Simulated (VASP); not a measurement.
A run of VASP 6.6.1 is set up as follows.

Contents of INCAR:

```
  ALGO = Normal
  EDIFF = 1E-6
  ENCUT = 700
  GGA = PS
  GGA_COMPAT = False
  ISIF = 2
  ISMEAR = -1
  ISPIN = 2
  LASPH = True
  LCHARG = False
  LMAXMIX = 4
  LORBIT = 11
  LREAL = False
  LWAVE = False
  MAGMOM = 1.5 0
  NBANDS = 22
  NELM = 200
  NUPDOWN = 1.5
  PREC = Accurate
  SIGMA = 0.05
```

File KPOINTS:

```
k-points
0
Gamma
  9 9 9
```

File POSCAR:

```
CoO
1.0
    1.5054695445      0.8691832468      2.4399269062
   -1.5054695445      0.8691832468      2.4399269062
    0.0000000000     -1.7383664936      2.4399269062
Co O
1 1
Direct
    0.0000000000      0.0000000000      0.0000000000
    0.5000000000      0.5000000000      0.5000000000
```

Potentials or basis: VASP PAW PBE potentials, release 64 (Co_sv, O).

Launch:

```sh
$ cat potpaw_PBE.64/Co_sv/POTCAR potpaw_PBE.64/O/POTCAR > POTCAR
$ mpirun -np 1 vasp_std > vasp.out
```

(1) Predict the pressure.

## Answers

(1) -21.9 GPa.

Caveat: the cell stands under tension; the PAW data sets were made with another functional, which shifts forces and pressure a little; the total moment is fixed, so each spin has its own Fermi level and the state may be an excited one; a cell with one magnetic atom can't hold antiferromagnetic order, which such compounds often take.

The PBEsol single point behind this (2 atoms in its input) took 2 min (wall time) on one MPI rank of Intel Xeon 6975P-C (Granite Rapids). The host was shared, so the time is rough.
